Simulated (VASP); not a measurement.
Wanted: the native input for a VASP 6.6.1 run.

| Property | Result |
| --- | --- |
| Task | single point |
| Functional | r2SCAN |
| Potentials or basis | VASP PAW PBE potentials, release 64 (Lu) |
| Cutoff | 520 eV |
| k mesh | 7 × 7 × 4 |
| Occupations | methfessel-paxton, width 0.05 eV |
| Spin | no spin polarisation |
| Dipole correction | no |
| Further INCAR settings | ALGO = Normal; EDIFF = 1e-06; NBANDS = 32 |

Lu:

```
Lu
1.0
     2.95429    0.00000    0.00000
    -1.47715    2.55849    0.00000
     0.00000    0.00000    4.82301
Lu
2
Direct
  0.33333 0.66667 0.25000
  0.66667 0.33333 0.75000
```

One way to write it, as run:

POSCAR

```
Lu
1.0
    2.9542928027      0.0000000000      0.0000000000
   -1.4771464013      2.5584926173      0.0000000000
    0.0000000000      0.0000000000      4.8230080233
Lu
2
Direct
    0.3333333333      0.6666666667      0.2500000000
    0.6666666667      0.3333333333      0.7500000000
```

INCAR.step1

```
SYSTEM = Lu
PREC     = Accurate       ! precision mode
ENCUT    = 520            ! plane-wave cutoff, eV
ISMEAR   = 1              ! smearing method
SIGMA    = 0.05           ! smearing width, eV
LREAL    = .False.        ! projectors in reciprocal space
LASPH    = .True.         ! aspherical terms in the spheres
NELM     = 60             ! most SCF steps
NBANDS   = 32             ! bands
GGA      = PE             ! functional
ALGO     = Normal         ! electronic algorithm
EDIFF    = 1E-4           ! SCF threshold, eV
LWAVE    = .True.         ! write WAVECAR
LCHARG   = .False.        ! write CHGCAR
```

INCAR.step2

```
SYSTEM = Lu
PREC     = Accurate       ! precision mode
ENCUT    = 520            ! plane-wave cutoff, eV
EDIFF    = 1E-6           ! SCF threshold, eV
ISMEAR   = 1              ! smearing method
SIGMA    = 0.05           ! smearing width, eV
LREAL    = .False.        ! projectors in reciprocal space
LASPH    = .True.         ! aspherical terms in the spheres
NELM     = 60             ! most SCF steps
ALGO     = Normal         ! electronic algorithm
ISIF     = 2              ! what is computed and relaxed
LWAVE    = .False.        ! write WAVECAR
LCHARG   = .False.        ! write CHGCAR
METAGGA  = R2SCAN         ! meta-GGA
LMIXTAU  = .True.       
NBANDS   = 32             ! bands
ISTART   = 1
```

KPOINTS

```
Automatic mesh
0
Gamma
  7 7 4
  0 0 0
```

Potentials or basis: VASP PAW PBE potentials, release 64 (Lu).

Launch:

```sh
$ cat potpaw_PBE.64/Lu/POTCAR > POTCAR
$ cp INCAR.step1 INCAR
$ mpirun -np 1 vasp_std > vasp.out
$ cp INCAR.step2 INCAR
$ mpirun -np 1 vasp_std > vasp.out
```

It gave:

```json
{"Pressure": "46.4 GPa", "Band gap on the k mesh": "zero (bands 25 and 26 overlap by 3.02 eV)"}
```

Caveat: the cell stands under pressure; the PAW data sets were made with another functional, which shifts forces and pressure a little; spin-orbit coupling is left out, which moves the levels of the heavy elements.

Wall time 120 s on 1 thread of Intel Xeon 8481C, with other jobs on the host, peak memory 0.18 GiB.
